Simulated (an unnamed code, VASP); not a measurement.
**LiSb2P2 in VASP and in the unnamed code**

```
CELL_PARAMETERS angstrom
4.42213 0.00000 0.00000
-2.21107 3.82968 0.00000
0.00000 0.00000 7.59987
ATOMIC_POSITIONS crystal
Li 0.00000 0.00000 0.00000
Sb 0.33333 0.66667 0.26217
Sb 0.66667 0.33333 0.73783
P 0.33333 0.66667 0.62930
P 0.66667 0.33333 0.37070
```

Change from the starting cell: species swapped into the CaAl2Ge2 type (P-3m1, No. 164).

Alike in both runs: task single point; functional PBE; k mesh 6 × 6 × 2; occupations gaussian, width 0.1 eV; no spin polarisation.

|  | VASP | unnamed code |
| --- | --- | --- |
| version | VASP 6.6.1 | unnamed code |
| potentials or method | VASP PAW PBE potentials, release 64 (Li_sv, Sb, P) | scalar-relativistic, plane waves, PAW |
| plane-wave cutoff (eV) | 520 | 420 |
| valence electrons in the cell | 23 | 43 |

The unnamed code gave:

* gap on the k mesh at the Fermi level (eV): none
* rms of the force components (eV/Å): 0.183

Estimate VASP's values.

gap on the k mesh at the Fermi level (eV): none; rms of the force components (eV/Å): 0.180.

Atom by atom the forces differ by 0.003 eV/Å (rms over components). A gap of «none» marks a metal or a gap that the smearing closes. The functional is the same, so the differences come from potentials, cutoffs and numerics. VASP's potentials hold 23 valence electrons a cell and the unnamed code's 43, so a difference there can come from the potentials and not from the codes.

The k mesh is coarse, so the values compare programs but aren't converged. Neither program's run includes spin-orbit coupling. Noted on VASP's run: the cutoff is under 1.25 times that of the potentials, so the pressure is a little rough.

How long it took:

- unnamed code: 4.3 s of wall time on 1 thread of an Arm Neoverse V1, started by `dft run input.yaml --threads 1 --pin off --max-ram 2048MiB --backend cpu --events-out ev --progress --plain --runs-dir out`.

Each time is that of a single run on a host shared with other jobs, which can slow it. A time includes anything else that the run computed. The unnamed code was a development build.
